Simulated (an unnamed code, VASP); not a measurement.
## Be3Te4 in VASP and in the unnamed code

The input INCAR:

```
SYSTEM = Be3Te4
PREC = Accurate
ENCUT = 600
EDIFF = 1E-6
ISMEAR = 0
SIGMA = 0.2
LREAL = .FALSE.
LASPH = .TRUE.
NELM = 60
ALGO = Normal
ISIF = 3
LWAVE = .FALSE.
LCHARG = .FALSE.
GGA = PE
IBRION = 2
NSW = 36
EDIFFG = -0.08
```

File KPOINTS:

```
Automatic mesh
0
G
  5 5 5
  0 0 0
```

Contents of POSCAR:

```
Be3Te4
1.0
    1.9552075600      1.1288396100      9.7809336700
   -1.9552075600      1.1288396100      9.7809336700
    0.0000000000     -2.2576792300      9.7809336700
Be Te
3 4
Direct
    0.2169999900      0.2169999900      0.2169999900
    0.7830000100      0.7830000100      0.7830000100
    0.0000000000      0.0000000000      0.0000000000
    0.1280000100      0.1280000100      0.1280000100
    0.8719999900      0.8719999900      0.8719999900
    0.2930000100      0.2930000100      0.2930000100
    0.7069999900      0.7069999900      0.7069999900
```

Input for the unnamed code:

```yaml
crystal:
  lattice:
    - [1.95520756, 1.12883961, 9.78093367]
    - [-1.95520756, 1.12883961, 9.78093367]
    - [0.0, -2.25767923, 9.78093367]
  atoms:
    - { symbol: Be, position: [0.21699999, 0.21699999, 0.21699999] }
    - { symbol: Be, position: [0.78300001, 0.78300001, 0.78300001] }
    - { symbol: Be, position: [0.0, 0.0, 0.0] }
    - { symbol: Te, position: [0.12800001, 0.12800001, 0.12800001] }
    - { symbol: Te, position: [0.87199999, 0.87199999, 0.87199999] }
    - { symbol: Te, position: [0.29300001, 0.29300001, 0.29300001] }
    - { symbol: Te, position: [0.70699999, 0.70699999, 0.70699999] }
basis:
  ecutwfc: 420
kpoints:
  mp_grid: { grid: [5, 5, 5] }
hamiltonian:
  xc: pbe
scf:
  occupations: { method: gaussian, width: 0.2 }
  lower_state_search: "off"
output:
  forces: true
  stress: true
  eigenvalues: true
relax:
  adjacent_minimum: "off"
  f_tol: 0.08
  max_steps: 16
  cell: { stress_tol: 0.8 }
```

Change from the starting cell: species swapped into the Al4C3 type (R-3m, No. 166).

Alike in both runs: task relaxation of cell and atoms; functional PBE; k mesh 5 × 5 × 5; occupations gaussian, width 0.2 eV; no spin polarisation.

|  | VASP | unnamed code |
| --- | --- | --- |
| version | VASP 6.6.1 | unnamed code |
| potentials or method | VASP PAW PBE potentials, release 64 (Be, Te), cutoff 600 eV | scalar-relativistic, plane waves, PAW |
| valence electrons in the cell | 30 | 70 |

```tsv
	VASP	unnamed code	unnamed code less VASP
gap on the k mesh at the Fermi level, each at its own relaxed structure (eV)	none	none	-
relaxed volume (Å³/atom)	23.69	23.80	+0.109
relaxed cell length with the largest relative difference (Å)	13.005	13.100	+0.0949
```

A gap of «none» marks a metal or a gap that the smearing closes. VASP's potentials hold 30 valence electrons a cell and the unnamed code's 70, so a difference there can come from the potentials and not from the codes.

The k mesh is coarse, so the values compare programs but aren't converged. Neither program's run includes spin-orbit coupling. Noted on VASP's run: the volume moved by over 15 %.

Cost of the runs:

- unnamed code: 72 s of wall time on 1 thread of an AMD EPYC 7R43 (Zen 3), started by `dft run input.yaml --threads 1 --pin off --max-ram 2560MiB --backend cpu --events-out ev --progress --plain --runs-dir out`.

Each run was timed once on a host shared with other jobs, which can slow it. The unnamed code's time covers its whole relaxation, of 12 steps. The unnamed code was a development build.
